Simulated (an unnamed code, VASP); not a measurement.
CuO: VASP beside the unnamed code

File POSCAR:

```
CuO
1.0
    2.3404500000     -1.7088000000      0.0000000000
    2.3404500000      1.7088000000      0.0000000000
   -1.7408000000      0.0000000000     10.0950000000
Cu O
4 4
Direct
    0.0000000000      0.5000000000      0.0000000000
    0.0000000000      0.5000000000      0.5000000000
    0.5000000000      0.0000000000      0.2500000000
    0.5000000000      0.0000000000      0.7500000000
    0.5830000000      0.4170000000      0.1250000000
    0.5830000000      0.4170000000      0.6250000000
    0.4170000000      0.5830000000      0.3750000000
    0.4170000000      0.5830000000      0.8750000000
```

Contents of INCAR.step1:

```
PREC = Accurate
ENCUT = 520
ISMEAR = -1
SIGMA = 0.05
LREAL = False
LASPH = True
NELM = 150
ISPIN = 2
MAGMOM = 0.7 0.7 0.7 0.7 0.35 0.35 0.35 0.35
LMAXMIX = 4
NBANDS = 48
GGA = PE
ALGO = Normal
EDIFF = 1E-4
LWAVE = True
LCHARG = False
```

INCAR.step2

```
PREC = Accurate
ENCUT = 520
EDIFF = 1E-7
ISMEAR = -1
SIGMA = 0.05
LREAL = False
LASPH = True
NELM = 150
ALGO = Normal
ISIF = 2
LWAVE = False
LCHARG = False
ISPIN = 2
MAGMOM = 0.7 0.7 0.7 0.7 0.35 0.35 0.35 0.35
LORBIT = 11
LMAXMIX = 4
METAGGA = R2SCAN
LMIXTAU = True
NBANDS = 48
ISTART = 1
```

KPOINTS

```
Automatic mesh
0
Gamma
  6 6 2
```

Input for the unnamed code:

```yaml
crystal:
  lattice:
    - [2.34045, -1.7088, 0.0]
    - [2.34045, 1.7088, 0.0]
    - [-1.7408, 0.0, 10.095]
  atoms:
    - { symbol: Cu, position: [0.0, 0.5, 0.0] }
    - { symbol: Cu, position: [0.0, 0.5, 0.5] }
    - { symbol: Cu, position: [0.5, 0.0, 0.25] }
    - { symbol: Cu, position: [0.5, 0.0, 0.75] }
    - { symbol: O, position: [0.583, 0.417, 0.125] }
    - { symbol: O, position: [0.583, 0.417, 0.625] }
    - { symbol: O, position: [0.417, 0.583, 0.375] }
    - { symbol: O, position: [0.417, 0.583, 0.875] }
hamiltonian:
  xc: r2scan
  pseudopotentials: { kind: paw }
basis:
  ecutwfc: 500
kpoints:
  mp_grid: { grid: [6, 6, 2] }
scf:
  occupations: { method: fermi_dirac, width: 0.05 }
  lower_state_search: "off"
output:
  forces: true
  stress: true
magnetization:
  spin_polarized: true
```

Alike in both runs: task single point; functional r2SCAN; k mesh 6 × 6 × 2; occupations fermi-dirac, width 0.05 eV; collinear spin.

|  | VASP | unnamed code |
| --- | --- | --- |
| version | VASP 6.6.1 | unnamed code |
| potentials or method | VASP PAW PBE potentials, release 64 (Cu, O) | PAW, plane waves, scalar-relativistic |
| plane-wave cutoff (eV) | 520 | 500 |
| valence electrons in the cell | 68 | 100 |

|  | VASP | unnamed code | unnamed code less VASP |
| --- | --- | --- | --- |
| pressure (GPa) | 0.2 | 0.6 | +0.41 |
| traceless stress, the component that is largest in VASP (GPa) | 1.29 | 1.70 | +0.412 |
| rms of the force components (eV/Å) | 0.104 | 0.074 | -0.0302 |
| net moment per atom (μB) | 0.00 | 0.47 | +0.474 |
| size of the moment on the site where the two differ most (μB) | 0.00 | 0.64 | +0.635 |

The net moments are unlike, so the other rows may belong to different states. VASP's potentials were made for PBE, not for r2SCAN. Site moments also hang on the region over which each program counts them. Atom by atom the forces differ by 0.030 eV/Å (rms over components). VASP's potentials hold 68 valence electrons a cell and the unnamed code's 100, so a difference there can come from the potentials and not from the codes. The unnamed code's warnings: no starting moments.

The k mesh is coarse, so the values compare programs but aren't converged.
